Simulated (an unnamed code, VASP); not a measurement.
## Bi in VASP and in the unnamed code

The input INCAR:

```
SYSTEM = Bi
PREC = Accurate ; ENCUT = 600
EDIFF = 1E-6 ; ISMEAR = -1
SIGMA = 0.15 ; LREAL = .FALSE.
LASPH = .TRUE. ; NELM = 60
ALGO = Fast ; ISIF = 3
LWAVE = .FALSE. ; LCHARG = .FALSE.
GGA = PE ; IVDW = 13
IBRION = 2 ; NSW = 80
EDIFFG = -0.001
```

KPOINTS

```
regular mesh
0
G
  12 12 12
  0 0 0
```

The input POSCAR:

```
Bi
1.0
    2.2659927070      1.3082714994      3.8816395062
   -2.2659927070      1.3082714994      3.8816395062
    0.0000000000     -2.6165429988      3.8816395062
Bi
2
Direct
    0.2371714107      0.2371714107      0.2371714107
    0.7628285893      0.7628285893      0.7628285893
```

Input for the unnamed code:

```yaml
crystal:
  lattice:
    - [2.265992707, 1.3082714994, 3.8816395062]
    - [-2.265992707, 1.3082714994, 3.8816395062]
    - [0.0, -2.6165429988, 3.8816395062]
  atoms:
    - { symbol: Bi, position: [0.2371714107, 0.2371714107, 0.2371714107] }
    - { symbol: Bi, position: [0.7628285893, 0.7628285893, 0.7628285893] }
basis:
  ecutwfc: 420
kpoints:
  mp_grid: { grid: [12, 12, 12] }
hamiltonian:
  xc: pbe
  dispersion: d4
  pseudopotentials: { kind: paw }
scf:
  occupations: { method: fermi_dirac, width: 0.15 }
output:
  forces: true
  stress: true
  eigenvalues: true
relax:
  adjacent_minimum: "off"
  f_tol: 0.001
  max_steps: 60
  cell: { stress_tol: 0.01 }
```

Alike in both runs: task relaxation of cell and atoms; functional PBE; dispersion D4; k mesh 12 × 12 × 12; occupations fermi-dirac, width 0.15 eV; no spin polarisation.

|  | VASP | unnamed code |
| --- | --- | --- |
| version | VASP 6.6.1 | unnamed code |
| potentials or method | VASP PAW PBE potentials, release 64 (Bi_d) | scalar-relativistic, plane waves, PAW |
| plane-wave cutoff (eV) | 600 | 420 |
| valence electrons in the cell | 30 | 30 |

|  | VASP | unnamed code | unnamed code less VASP |
| --- | --- | --- | --- |
| gap on the k mesh at the Fermi level, each at its own relaxed structure (eV) | none | none | - |
| relaxed volume (Å³/atom) | 34.40 | 34.43 | +0.031 |
| relaxed length of the cell vector where the two differ most in proportion (Å) | 4.670 | 4.673 | +0.0028 |

A gap of «none» marks a metal or a gap that the smearing closes.

Neither program's run includes spin-orbit coupling.

How long it took:

- unnamed code: 73 s of wall time on 1 thread of an Arm Neoverse V2, started by `dft run input.yaml --threads 1 --pin off --max-ram 3072MiB --backend cpu --events-out ev --progress --plain --runs-dir out`.

Each run was timed once on a host shared with other jobs, which can slow it. The unnamed code's time covers its whole relaxation, of 6 steps. The unnamed code was a development build.
